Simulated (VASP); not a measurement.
Cr: single point with LDA

Cr:

```xyz
1
Lattice="-1.3942 1.3942 1.3942 1.3942 -1.3942 1.3942 1.3942 1.3942 -1.3942" Properties=species:S:1:pos:R:3 pbc="T T T"
Cr    0.0000    0.0000    0.0000
```

```
Program                : VASP 6.6.1
Task                   : single point
Functional             : LDA
Potentials or basis    : VASP PAW LDA potentials, release 64 (Cr_pv)
Cutoff                 : 500 eV
k mesh                 : 17 × 17 × 17
Occupations            : fermi-dirac, width 0.1 eV
Spin                   : no spin polarisation
Dipole correction      : no
Further INCAR settings : ALGO = Normal; EDIFF = 1e-06; NBANDS = 12
```

The pressure is 0.0 GPa and the band gap on the k mesh is zero (bands 6 and 7 overlap by 3.59 eV).

Levels at points of the mesh, in eV from the Fermi level:
```csv
k point,band 2,band 3,band 4,band 5,band 6,band 7,band 8,band 9,band 10,band 11
"(0.00, 0.00, 0.00)",-42.25,-42.25,-8.01,-1.02,-1.02,-1.02,1.16,1.16,5.38,22.81
```

Wall time 34 s on 1 thread of AMD EPYC 7R13 (shared host), peak memory 0.1 GiB.

Caveat: the run has no spin polarisation. Spin polarisation is off, so any magnetic state and its effect on volume and gap are missing.
